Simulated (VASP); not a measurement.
Input of a VASP 6.6.1 run:

File INCAR:

```
  PREC = Accurate
  ENCUT = 400
  EDIFF = 1E-6
  ISMEAR = 0
  SIGMA = 0.05
  LREAL = F
  LASPH = T
  NELM = 200
  ALGO = Normal
  ISIF = 2
  LWAVE = F
  LCHARG = T
  ISPIN = 2
  MAGMOM = 0 0 0 0
  LORBIT = 11
  LDIPOL = T
  IDIPOL = 3
  DIPOL = 0.5 0.5 0.264
  GGA = PE
  IVDW = 12
  LELF = T
  LVHAR = T
  LVACPOTAV = T
  NBANDS = 30
  GGA_COMPAT = F
  NELMDL = -8
```

Contents of KPOINTS:

```
Automatic mesh
0
Gamma
  9 9 1
```

POSCAR

```
ZnSe
1.0
    3.9986843328      0.0000000000      0.0000000000
   -1.9993421664      3.4629622139      0.0000000000
    0.0000000000      0.0000000000     21.8791247452
Se Zn
2 2
Direct
    0.0000000000      0.0000000000      0.1828226699
    0.3333333333      0.6666666667      0.3441236719
    0.3333333333      0.6666666667      0.2201289164
    0.6666666667      0.3333333333      0.3104263647
```

Potentials or basis: VASP PAW PBE potentials, release 64 (Se, Zn).

Run with:

```sh
$ cat potpaw_PBE.64/Se/POTCAR potpaw_PBE.64/Zn/POTCAR > POTCAR
$ mpirun -np 1 vasp_std > vasp.out
```

(1) Predict the dispersion energy per atom.

(2) What does it give for the net moment?

Answers

(1) -0.237 eV.

(2) 0.00 μB per cell.

Run time: the PBE+D3(BJ) single point behind this (4 atoms in its input) needed 3.7 min of wall time on one MPI rank of Intel Xeon (Emerald Rapids). The host was shared with other jobs, which can slow a run.
